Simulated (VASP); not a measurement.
A run of VASP 6.6.1:

File INCAR:

```
PREC = Accurate
ENCUT = 500
EDIFF = 1E-7
ISMEAR = 0
SIGMA = 0.1
LREAL = F
LASPH = T
NELM = 120
ALGO = Normal
ISIF = 3
LWAVE = F
LCHARG = F
GGA = PE
IBRION = 2
NSW = 90
EDIFFG = -0.04
GGA_COMPAT = F
NELMIN = 4
```

File KPOINTS:

```
regular mesh
0
Gamma
  4 4 4
```

Contents of POSCAR:

```
BIr4
1.0
    4.1730658300      0.0000000000      0.0000000000
    0.0000000000      4.1730658300      0.0000000000
    0.0000000000      0.0000000000      4.1730658300
B Ir
1 4
Direct
    0.0000000000      0.0000000000      0.0000000000
    0.5000000000      0.0000000000      0.0000000000
    0.0000000000      0.5000000000      0.0000000000
    0.0000000000      0.0000000000      0.5000000000
    0.5000000000      0.5000000000      0.5000000000
```

Potentials or basis: VASP PAW PBE potentials, release 64 (B, Ir).

Launch:

```bash
$ cat potpaw_PBE.64/B/POTCAR potpaw_PBE.64/Ir/POTCAR > POTCAR
$ mpirun -np 1 vasp_std > vasp.out
```

Hardware: 1 thread of Intel Xeon 8481C, on a shared host.

Question: Estimate the wall time of this run.

Answer: Wall time 71 s on 1 thread of Intel Xeon 8481C (shared host), peak memory 0.18 GiB. Counts: scf iterations 47, k points 10, ion steps 4.
